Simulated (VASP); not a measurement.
Write the native input for VASP 6.6.1 that does the following.

* Task: electric field gradients
* Functional: PBE
* Dispersion: D3(BJ)
* Potentials or basis: VASP PAW PBE potentials, release 64 (Br)
* Cutoff: 400 eV
* k mesh: 20 × 20 × 20, shifted
* Occupations: fermi-dirac, width 0.05 eV
* Spin: no spin polarisation
* Dipole correction: no
* Further INCAR settings: ALGO = Normal; EDIFF = 1e-08; NBANDS = 10

The structure of Br lies in POSCAR:

```
Br
1.0
   -1.8830685219      1.8830685219      1.8830685219
    1.8830685219     -1.8830685219      1.8830685219
    1.8830685219      1.8830685219     -1.8830685219
Br
1
Direct
    0.0000000000      0.0000000000      0.0000000000
```

These files were run (other wordings do the same):

INCAR

```
PREC = Accurate ; ENCUT = 400
EDIFF = 1E-8 ; ISMEAR = -1
SIGMA = 0.05 ; LREAL = F
LASPH = T ; NELM = 120
ALGO = Normal ; ISIF = 2
LWAVE = F ; LCHARG = F
GGA = PE ; IVDW = 12
LEFG = T ; NBANDS = 10
GGA_COMPAT = F
```

KPOINTS

```
Automatic mesh
0
Gamma
  20 20 20
  0.5 0.5 0.5
```

Potentials or basis: VASP PAW PBE potentials, release 64 (Br).

The run is started by

```console
$ cat potpaw_PBE.64/Br/POTCAR > POTCAR
$ mpirun -np 1 vasp_std > vasp.out
```

It gave:

* Pressure: -1.7 GPa
* Band gap on the k mesh: zero (an odd number of electrons rules out a gap without spin polarisation)
* Largest electric field gradient by atom: under 0.05 V/Å² on every atom
* Dispersion energy per atom: -0.278 eV

Caveat: three body term missing; an odd number of electrons without spin polarisation forces a metal; a magnetic or distorted state may lie lower.

Run time: 25 s on 1 thread of Intel(R) Xeon(R) Processor (Emerald Rapids), with other jobs on the host, peak memory 0.17 GiB.
